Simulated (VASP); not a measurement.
Input of a VASP 6.6.1 run:

The input INCAR:

```
ALGO = Normal
EDIFF = 1E-7
EDIFFG = -0.005
ENCUT = 600
GGA = PS
GGA_COMPAT = F
IBRION = 2
ISIF = 3
ISMEAR = -1
LASPH = T
LCHARG = F
LREAL = F
LWAVE = F
NELM = 120
NELMIN = 4
NSW = 60
PREC = Accurate
SIGMA = 0.1
```

The input KPOINTS:

```
k-points
0
Gamma
  15 15 15
```

Contents of POSCAR:

```
Mg
1.0
    0.0000000000      2.2406359801      2.2406359801
    2.2406359801      0.0000000000      2.2406359801
    2.2406359801      2.2406359801      0.0000000000
Mg
1
Direct
    0.0000000000      0.0000000000      0.0000000000
```

Potentials or basis: VASP PAW PBE potentials, release 64 (Mg).

Run with:

```console
$ cat potpaw_PBE.64/Mg/POTCAR > POTCAR
$ mpirun -np 1 vasp_std > vasp.out
```

(1) What does it give for the relaxed volume?

(2) Estimate the relaxed cell.

(3) Predict the space group after relaxing (to 0.1 Å).

Answers

(1) 22.66 Å³/atom.

(2) a = 3.176 Å, b = 3.176 Å, c = 3.176 Å, α = 60.00°, β = 60.00°, γ = 60.00°.

(3) Fm-3m (No. 225).

Caveat: the PAW data sets were made with another functional, which shifts forces and pressure a little.

Time and hardware: a run of the PBEsol cell relaxation behind this took 22 s of wall time on one MPI rank of Intel Xeon 8481C. The host was shared with other jobs, which can slow a run.
